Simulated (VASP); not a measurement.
Set up this calculation in VASP 6.6.1, as the native input.

```yaml
Task: single point
Functional: PBE
Dispersion: D3(BJ)
Potentials_or_basis: VASP PAW PBE potentials, release 64 (Sb_d_GW)
Cutoff: 400 eV
k_mesh: 12 × 12 × 1
Occupations: gaussian, width 0.04 eV
Spin: no spin polarisation
Dipole_correction: yes
Further_INCAR_settings: ALGO = Normal; EDIFF = 1e-06; NBANDS = 22; NELMDL = -8
```

The structure of Sb lies in POSCAR:

```
Sb
1.0
    4.0960309279      0.0000000000      0.0000000000
   -2.0480154639      3.5472668382      0.0000000000
    0.0000000000      0.0000000000     26.8700000000
Sb
2
Direct
    0.3333333333      0.6666666667      0.2655209558
    0.6666666667      0.3333333333      0.3265988425
```

These files were run (other wordings do the same):

INCAR

```
SYSTEM = Sb
  PREC = Accurate
  ENCUT = 400
  EDIFF = 1E-6
  ISMEAR = 0
  SIGMA = 0.04
  LREAL = .FALSE.
  LASPH = .TRUE.
  NELM = 120
  ALGO = Normal
  ISIF = 2
  LWAVE = .FALSE.
  LCHARG = .FALSE.
  LDIPOL = .TRUE.
  IDIPOL = 3
  DIPOL = 0.5 0.5 0.296
  GGA = PE
  IVDW = 12
  NBANDS = 22
  GGA_COMPAT = .FALSE.
  NELMDL = -8
```

KPOINTS

```
regular mesh
0
G
  12 12 1
  0 0 0
```

Potentials or basis: VASP PAW PBE potentials, release 64 (Sb_d_GW).

Run with:

```sh
$ cat potpaw_PBE.64/Sb_d_GW/POTCAR > POTCAR
$ mpirun -np 1 vasp_std > vasp.out
```

It gave:

```json
{
  "Largest force": "0.006 eV/Å",
  "Band gap on the k mesh": "1.25 eV (least direct gap 1.63 eV)",
  "Dispersion energy per atom": "-0.233 eV"
}
```

Caveat: spin-orbit coupling is left out, which moves the levels of the heavy elements.

It took 4.7 min on 1 thread of Intel(R) Xeon(R) Platinum 8259CL CPU @ 2.50GHz (Skylake/Cascade Lake) (shared host), peak memory 0.43 GiB.
